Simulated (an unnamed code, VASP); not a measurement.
One calculation of Ta2Ru, two programs

```
CELL_PARAMETERS angstrom
2.95628 0.00000 0.00000
-1.47814 2.56022 0.00000
0.00000 0.00000 11.49873
ATOMIC_POSITIONS crystal
Ta 0.33333 0.66667 0.62750
Ta 0.66667 0.33333 0.12750
Ta 0.33333 0.66667 0.87250
Ta 0.66667 0.33333 0.37250
Ru 0.33333 0.66667 0.25000
Ru 0.66667 0.33333 0.75000
```

Alike in both runs: task relaxation of cell and atoms; functional PBE; k mesh 6 × 6 × 2; occupations gaussian, width 0.1 eV; no spin polarisation.

```csv
,VASP,unnamed code
version,VASP 6.6.1,unnamed code
potentials or method,"VASP PAW PBE potentials, release 64 (Ta_pv, Ru_pv), cutoff 600 eV","scalar-relativistic, plane waves, PAW"
valence electrons in the cell,72,84
```

The unnamed code gave:

```
gap on the k mesh at the Fermi level, each at its own relaxed structure (eV) : none
relaxed volume (Å³/atom)                                                     : 16.83
relaxed cell length with the largest relative difference (Å)                 : 13.979
```

Task: Which values does VASP return?

Result: gap on the k mesh at the Fermi level, each at its own relaxed structure (eV): none; relaxed volume (Å³/atom): 16.84; relaxed cell length with the largest relative difference (Å): 13.985.

A gap of «none» marks a metal or a gap that the smearing closes. VASP's potentials hold 72 valence electrons a cell and the unnamed code's 84, so a difference there can come from the potentials and not from the codes.

The k mesh is coarse, so the values compare programs but aren't converged. Spin-orbit coupling is off throughout. Noted on VASP's run: the volume moved by over 15 %.

Time and hardware:

- unnamed code: 141 s of wall time on 1 thread of an Intel Xeon at 2.5 GHz (Skylake/Cascade Lake), started by `dft run input.yaml --threads 1 --pin off --max-ram 2560MiB --backend cpu --events-out ev --progress --plain --runs-dir out`.

Each run was timed once on a host shared with other jobs, which can slow it. The unnamed code's time covers its whole relaxation, of 17 steps. The unnamed code was a development build.
